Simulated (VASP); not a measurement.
A run of VASP 6.6.1 is set up as follows.

The input INCAR:

```
PREC = Accurate
ENCUT = 600
EDIFF = 1E-6
ISMEAR = 0
SIGMA = 0.1
LREAL = F
LASPH = T
NELM = 120
ALGO = Normal
ISIF = 2
LWAVE = F
LCHARG = F
GGA = PE
IVDW = 12
NBANDS = 20
GGA_COMPAT = F
```

File KPOINTS:

```
Automatic mesh
0
Gamma
  10 10 10
```

The input POSCAR:

```
BePtC3
1.0
    3.6083015004      0.0000000000      0.0000000000
    0.0000000000      3.6083015004      0.0000000000
    0.0000000000      0.0000000000      3.6083015004
Be Pt C
1 1 3
Direct
    0.5000000000      0.5000000000      0.5000000000
    0.0000000000      0.0000000000      0.0000000000
    0.5000000000      0.5000000000      0.0000000000
    0.0000000000      0.5000000000      0.5000000000
    0.5000000000      0.0000000000      0.5000000000
```

Potentials or basis: VASP PAW PBE potentials, release 64 (Be, Pt, C).

Run with:

```console
$ cat potpaw_PBE.64/Be/POTCAR potpaw_PBE.64/Pt/POTCAR potpaw_PBE.64/C/POTCAR > POTCAR
$ mpirun -np 1 vasp_std > vasp.out
```

Problem. Estimate the pressure.

Solution. -3.3 GPa.

Problem. Estimate the band gap on the k mesh.

Solution. Zero (bands 12 and 13 overlap by 2.07 eV).

Problem. What does it give for the dispersion energy per atom?

Solution. -0.288 eV.

Caveat: three body term missing; the cell stands under tension; spin-orbit coupling is left out, which moves the levels of the heavy elements.

Timing: the PBE+D3(BJ) single point behind this (5 atoms in its input) needed 81 s on one MPI rank of Intel Xeon (Emerald Rapids). The host was shared with other jobs.
